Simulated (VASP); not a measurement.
# WS2 in VASP: single point with PBEsol

Aim: the single point of WS2 with PBEsol.

Program: VASP 6.6.1. These are calculated values, not measurements. Logs are shortened: lines on timing, memory, paths and dates and some standing lists are left out, and cuts for length are marked.

**1. The cell of the first run**

The cell holds a slab with vacuum, 3 atoms: a = 3.150 Å, b = 3.150 Å, c = 24.540 Å, α = 90.00°, β = 90.00°, γ = 120.00°.

**2. Single point, PBEsol, non-collinear spin, zero start, spin-orbit coupling**

INCAR reads:

```
SYSTEM = WS2
PREC = Accurate ; ENCUT = 400
EDIFF = 1E-6 ; ISMEAR = 0
SIGMA = 0.04 ; LREAL = .FALSE.
LASPH = .TRUE. ; NELM = 200
ALGO = Normal ; ISIF = 2
LWAVE = .FALSE. ; LCHARG = .FALSE.
MAGMOM = 0 0 0 0 0 0 0 0 0 ; LORBIT = 11
LSORBIT = .TRUE. ; GGA_COMPAT = .FALSE.
LORBMOM = .TRUE. ; LMAXMIX = 4
LDIPOL = .TRUE. ; IDIPOL = 3
DIPOL = 0.5 0.5 0.379 ; GGA = PS
NBANDS = 39 ; NELMDL = -8
```

KPOINTS reads:

```
regular mesh
0
G
  12 12 1
  0 0 0
```

POSCAR reads:

```
WS2
1.0
    3.1497305577      0.0000000000      0.0000000000
   -1.5748652788      2.7277466780      0.0000000000
    0.0000000000      0.0000000000     24.5400000000
S W
2 1
Direct
    0.6666666667      0.3333333333      0.3156996508
    0.6666666667      0.3333333333      0.4428561333
    0.3333333333      0.6666666667      0.3794000029
```

Potentials or basis: VASP PAW PBE potentials, release 64 (S, W_sv).

Started as:

```bash
$ cat potpaw_PBE.64/S/POTCAR potpaw_PBE.64/W_sv/POTCAR > POTCAR
$ mpirun -np 1 vasp_ncl > vasp.out
```

OUTCAR:

```text
SYSTEM = WS2
   PREC = Accurate
   ENCUT = 400
   EDIFF = 1E-6
   ISMEAR = 0
   LREAL = .FALSE.
   LASPH = .TRUE.
   NELM = 200
   ISIF = 2
   LORBIT = 11
   LSORBIT = .TRUE.
   GGA = PS
   NELMDL = -8

 ion  position               nearest neighbor table
   1  0.667  0.333  0.316-   3 2.40   3 2.40   3 2.40
   2  0.667  0.333  0.443-   3 2.39   3 2.39   3 2.39
   3  0.333  0.667  0.379-   2 2.39   2 2.39   2 2.39   1 2.40   1 2.40   1 2.40

  LATTYP: Found a hexagonal cell.
 ALAT       =     3.1497305577
 C/A-ratio  =     7.7911426233

  Lattice vectors:

 A1 = (   3.1497305577,   0.0000000000,   0.0000000000)
 A2 = (  -1.5748652788,   2.7277466780,   0.0000000000)
 A3 = (   0.0000000000,   0.0000000000,  24.5400000000)

Analysis of symmetry for initial positions (statically):
=====================================================================
 Subroutine PRICEL returns:
 Original cell was already a primitive cell.

 Routine SETGRP: Setting up the symmetry group for a
 hexagonal supercell.

 Subroutine GETGRP returns: Found  6 space group operations
 (whereof  6 operations were pure point group operations)
 out of a pool of 24 trial point group operations.

The static configuration has the point symmetry C_3v.

Analysis of symmetry for dynamics (positions and initial velocities):
=====================================================================
 Subroutine PRICEL returns:
 Original cell was already a primitive cell.

 Routine SETGRP: Setting up the symmetry group for a
 hexagonal supercell.

 Subroutine GETGRP returns: Found  6 space group operations
 (whereof  6 operations were pure point group operations)
 out of a pool of 24 trial point group operations.

The dynamic configuration has the point symmetry C_3v.

Analysis of structural, dynamic, and magnetic symmetry:
=====================================================================
 Subroutine PRICEL returns:
 Original cell was already a primitive cell.

 Routine SETGRP: Setting up the symmetry group for a
 hexagonal supercell.

 Subroutine GETGRP returns: Found  6 space group operations
 (whereof  6 operations were pure point group operations)
 out of a pool of 24 trial point group operations.

The overall configuration has the point symmetry C_3v.

 Subroutine INISYM returns: Found  6 space group operations
 (whereof  6 operations are pure point group operations),
 and found     1 'primitive' translations

----------------------------------------------------------------------------------------

                                     Primitive cell

  volume of cell :     210.8395

  direct lattice vectors                    reciprocal lattice vectors
     3.149730558  0.000000000  0.000000000     0.317487474  0.183301479  0.000000000
    -1.574865279  2.727746678  0.000000000     0.000000000  0.366602958  0.000000000
     0.000000000  0.000000000 24.540000000     0.000000000  0.000000000  0.040749796

  length of vectors
     3.149730558  3.149730558 24.540000000     0.366602958  0.366602958  0.040749796

  position of ions in fractional coordinates (direct lattice)
     0.666666667  0.333333333  0.315699651
     0.666666667  0.333333333  0.442856133
     0.333333333  0.666666667  0.379400003

  ion indices of the primitive-cell ions
   primitive index   ion index
                 1           1
                 2           2
                 3           3

----------------------------------------------------------------------------------------

 KPOINTS: regular mesh

Automatic generation of k-mesh.
 Grid dimensions read from file:
 generate k-points for:   12   12    1

 Generating k-lattice:

  Cartesian coordinates                     Fractional coordinates (reciprocal lattice)
     0.026457290  0.015275123  0.000000000     0.083333333  0.000000000  0.000000000
     0.000000000  0.030550246  0.000000000     0.000000000  0.083333333  0.000000000
     0.000000000  0.000000000  0.040749796     0.000000000  0.000000000  1.000000000

  Length of vectors
     0.030550246  0.030550246  0.040749796

  Shift w.r.t. Gamma in fractional coordinates (k-lattice)
     0.000000000  0.000000000  0.000000000

 Subroutine IBZKPT returns following result:
 ===========================================

 Found     31 irreducible k-points:

 Following reciprocal coordinates:
            Coordinates               Weight
  0.000000  0.000000  0.000000      1.000000
  0.083333  0.000000  0.000000      3.000000
 -0.083333  0.000000  0.000000      3.000000
  0.166667  0.000000  0.000000      3.000000
 -0.166667 -0.000000  0.000000      3.000000
[... 53 lines left out ...]
   ISMEAR =     0;   SIGMA  =   0.04  broadening in eV -4-tet -1-fermi 0-gaus
   EFERMI_NEDOS =   21; number of points for ismear=-14 and -15
   IALGO  =     38    algorithm
   IMIX   =      4    mixing-type and parameters
     AMIX     =   0.40;   BMIX     =  1.00
     AMIX_MAG =   1.60;   BMIX_MAG =  1.00
  volume/ion in A,a.u.               =      70.28       474.27
  Fermi-wavevector in a.u.,A,eV,Ry     =   0.814858  1.539858  9.034181  0.663994
  Thomas-Fermi vector in A             =   1.924841
   LORBIT       =     11    0 simple, 1 ext, 2 COOP (PROOUT), +10 PAW based schemes
   GGA     = PS    functional components
   LHFCALC =     F    Hartree Fock is set to
   AEXX    =    0.0000 exact exchange contribution
   IVDW    =     0    specifies the selected vdW correction
   LEPSILON=     F    determine dielectric tensor
   LRPA    =     F    only Hartree local field effects (RPA)
 Gauss-broadening in eV      SIGMA  =   0.04
  energy-cutoff  :      400.00
  volume of cell :      210.84
 maximum number of plane-waves:      7710
 NGX is ok and might be reduce to    24
   NGX = 11   NGY = 11   NGZ = 81

 number of electron      25.9999996 magnetization       0.0000000      0.0000000      0.0000000

 dipolmoment           0.000000      0.000000     -0.000105 electrons x Angstroem

 number of electron      25.9999996 magnetization      -0.0000000      0.0000000     -0.0000000

 number of electron      25.9999996 magnetization      -0.0000000      0.0000000      0.0000000

 dipolmoment           0.000000      0.000000      0.000168 electrons x Angstroem

 Free energy of the ion-electron system (eV)
  ---------------------------------------------------
  ext. energy  EPLUGINS =         0.00000000
  ---------------------------------------------------
  free energy    TOTEN  =       -26.00422821 eV

  energy without entropy =      -26.00422821  energy(sigma->0) =      -26.00422821

 E-fermi :  -2.0951     XC(G=0):  -3.1849

 val. band max:       -2.3714114219   @ k =   0.3333   0.3333   0.0000
 cond. band min:      -0.7281865232   @ k =   0.3333   0.3333   0.0000
 fundamental gap:      1.6432248987
 Fermi energy:        -2.0951129330

 k-point     1 :       0.0000    0.0000    0.0000
  band No.  band energies     occupation
      1     -76.4901      1.00000
      2     -76.4901      1.00000
      3     -46.5575      1.00000
      4     -46.5575      1.00000
      5     -37.9457      1.00000
      6     -37.9457      1.00000
[... 973 lines left out ...]
     37       5.1470      0.00000
     38       5.1933      0.00000

 [... further k-points ...]

 [bands above 38 left out]

------------------------ aborting loop because EDIFF is reached ----------------------------------------

 vacuum level on the upper side and lower side of the slab       (xc-potential included)         0.001        -0.002

  FORCE on cell =-STRESS in cart. coord.  units (eV):
  Direction    XX          YY          ZZ          XY          YZ          ZX
  --------------------------------------------------------------------------------------
  -------------------------------------------------------------------------------------
  Total        0.1219171      0.1219171      0.4449989      0.0000000      0.0000000     -0.0000000
  in kB        0.9264527      0.9264527      3.3815635      0.0000000      0.0000000     -0.0000000
  external PRESSURE =       1.7448230 kB  Pullay stress =       0.0000000 kB

 VOLUME and BASIS-vectors are now :
 -----------------------------------------------------------------------------
  energy-cutoff  :      400.00
  volume of cell :      210.84
      direct lattice vectors                 reciprocal lattice vectors
     3.149730558  0.000000000  0.000000000     0.317487474  0.183301479  0.000000000
    -1.574865279  2.727746678  0.000000000     0.000000000  0.366602958  0.000000000
     0.000000000  0.000000000 24.540000000     0.000000000  0.000000000  0.040749796

 POSITION                                       TOTAL-FORCE (eV/Angst)
 -----------------------------------------------------------------------------------
      1.57487      0.90925      7.74727        -0.000000      0.000000     -0.100995
      1.57487      0.90925     10.86769         0.000000      0.000000      0.201969
     -0.00000      1.81850      9.31048         0.000000      0.000000     -0.100974
 -----------------------------------------------------------------------------------
    total drift:                               -0.000000      0.000000     -0.000031

  FREE ENERGIE OF THE ION-ELECTRON SYSTEM (eV)
  ---------------------------------------------------
  free  energy   TOTEN  =       -26.0042282072 eV

  energy  without entropy=      -26.0042282072  energy(sigma->0) =      -26.00422821

 vacuum level on the upper side and lower side of the slab         3.142         3.139

 orbital moment (x)

 # of ion     p       d       tot
 ----------------------------------------
  1        -0.000   0.000  -0.000
  2        -0.000   0.000  -0.000
  3         0.000   0.000   0.000
 ----------------------------------------
           -0.000   0.000   0.000

 orbital moment (y)

 # of ion     p       d       tot
 ----------------------------------------
  1         0.000   0.000   0.000
  2        -0.000   0.000  -0.000
  3        -0.000  -0.000  -0.000
 ----------------------------------------
            0.000  -0.000   0.000

 orbital moment (z)

 # of ion     p       d       tot
 ----------------------------------------
  1         0.000   0.000   0.000
  2         0.000   0.000   0.000
  3         0.000   0.000   0.000
 ----------------------------------------
            0.000   0.000   0.000

 Spin-Orbit-Coupling matrix elements

 Ion:    1  E_soc:     -0.0029913
 l=   1
     0.0000000    -0.0004623    -0.0005710
    -0.0004623     0.0000000    -0.0004623
    -0.0005710    -0.0004623     0.0000000
 l=   2
     0.0000000     0.0000000     0.0000000     0.0000000     0.0000000
     0.0000000     0.0000000     0.0000000     0.0000000     0.0000000
     0.0000000     0.0000000     0.0000000     0.0000000     0.0000000
     0.0000000     0.0000000     0.0000000     0.0000000     0.0000000
     0.0000000     0.0000000     0.0000000     0.0000000     0.0000000
 l=   3
     0.0000000     0.0000000     0.0000000     0.0000000     0.0000000     0.0000000     0.0000000
     0.0000000     0.0000000     0.0000000     0.0000000     0.0000000     0.0000000     0.0000000
     0.0000000     0.0000000     0.0000000     0.0000000     0.0000000     0.0000000     0.0000000
     0.0000000     0.0000000     0.0000000     0.0000000     0.0000000     0.0000000     0.0000000
[... 29 lines left out ...]
 l=   2
     0.0000000    -0.0050271     0.0000000    -0.0050271    -0.0220922
    -0.0050271     0.0000000    -0.0161857    -0.0043091    -0.0050271
     0.0000000    -0.0161857     0.0000000    -0.0161857     0.0000000
    -0.0050271    -0.0043091    -0.0161857     0.0000000    -0.0050271
    -0.0220922    -0.0050271     0.0000000    -0.0050271     0.0000000
 l=   3
     0.0000000     0.0000000     0.0000000     0.0000000     0.0000000     0.0000000     0.0000000
     0.0000000     0.0000000     0.0000000     0.0000000     0.0000000     0.0000000     0.0000000
     0.0000000     0.0000000     0.0000000     0.0000000     0.0000000     0.0000000     0.0000000
     0.0000000     0.0000000     0.0000000     0.0000000     0.0000000     0.0000000     0.0000000
     0.0000000     0.0000000     0.0000000     0.0000000     0.0000000     0.0000000     0.0000000
     0.0000000     0.0000000     0.0000000     0.0000000     0.0000000     0.0000000     0.0000000
     0.0000000     0.0000000     0.0000000     0.0000000     0.0000000     0.0000000     0.0000000

 total charge

# of ion       s       p       d       tot
------------------------------------------
    1        1.353   2.351   0.000   3.703
    2        1.352   2.354   0.000   3.706
    3        2.327   6.346   3.429  12.102
--------------------------------------------------
tot          5.031  11.051   3.429  19.511

 magnetization (x)

# of ion       s       p       d       tot
------------------------------------------
    1        0.000   0.000   0.000   0.000
    2        0.000   0.000   0.000   0.000
    3        0.000   0.000   0.000   0.000
--------------------------------------------------
tot          0.000   0.000   0.000   0.000

 magnetization (y)

# of ion       s       p       d       tot
------------------------------------------
    1       -0.000   0.000   0.000  -0.000
    2        0.000  -0.000   0.000  -0.000
    3        0.000   0.000   0.000   0.000
--------------------------------------------------
tot         -0.000  -0.000   0.000  -0.000

 magnetization (z)

# of ion       s       p       d       tot
------------------------------------------
    1        0.000  -0.000   0.000  -0.000
    2        0.000   0.000   0.000   0.000
    3        0.000   0.000   0.000   0.000
--------------------------------------------------
tot          0.000  -0.000   0.000  -0.000
```

It took 12 min on 1 thread of Intel Xeon Platinum 8259CL at 2.50GHz (Skylake/Cascade Lake), shared host; peak memory 0.81 GiB.

What came out:

| Property | Result |
| --- | --- |
| Free energy | -26.0042 eV |
| Largest force | 0.202 eV/Å |
| Net moment | 0.00 μB per cell |
| Valence electrons inside the program's atomic spheres | S 3.70, 3.71; W 12.10 |

Forces on the atoms (eV/Å):
```
S    0.000  0.000 -0.101
S    0.000  0.000  0.202
W    0.000  0.000 -0.101
```

Moments on the atoms (μB; x, y, z):
```
S   0.00 0.00 0.00
S   0.00 0.00 0.00
W   0.00 0.00 0.00
```

Caveat: the PAW data sets were made with another functional, which shifts forces and pressure a little.
